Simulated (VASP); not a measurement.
The system is Fe.

```
Fe
1.0
     0.00000    2.43988    2.43988
     2.43988    0.00000    2.43988
     2.43988    2.43988    0.00000
Fe
2
Cartesian
  0.6100 0.6100 0.6100
  4.2698 4.2698 4.2698
```

This cell differs from its parent crystal: volume scaled by 1.08.

Base run:

| Property | Result |
| --- | --- |
| Program | VASP 6.6.1 |
| Functional | LDA |
| Potentials or basis | VASP PAW LDA potentials, release 64 (Fe) |
| Cutoff | 520 eV |
| k mesh | 13 × 13 × 13 |
| Occupations | fermi-dirac, width 0.1 eV |
| Spin | no spin polarisation |

Its results: band gap on the k mesh zero (band 8 reaches 3.71 eV, above the bottom of band 9 at 2.92 eV); pressure -13.5 GPa.

Q: The run is repeated on the same cell with these changes: potentials or basis from VASP PAW LDA potentials, release 64 (Fe) to VASP PAW LDA potentials, release 64 (Fe_sv); cutoff from 520 eV to 600 eV; further incar settings from ALGO = Normal; EDIFF = 1e-06; NBANDS = 15 to ALGO = Normal; EDIFF = 1e-06; NBANDS = 23; valence electrons from 16 to 32. What comes out?

A: Band gap on the k mesh zero (band 16 reaches 8.45 eV, above the bottom of band 17 at 7.66 eV); pressure -14.7 GPa.

Caveats: the run has no spin polarisation.

Timing: of two timed runs behind this (LDA single point; inputs of 2 atoms), the shorter took 15 s of wall time and the longer 74 s, on one MPI rank of Intel Xeon 6975P-C (Granite Rapids) or Intel Xeon Platinum 8488C (Sapphire Rapids). Launch command: `mpirun -np 1 vasp_std > vasp.out`. The hosts were shared with other jobs, which can slow a run.
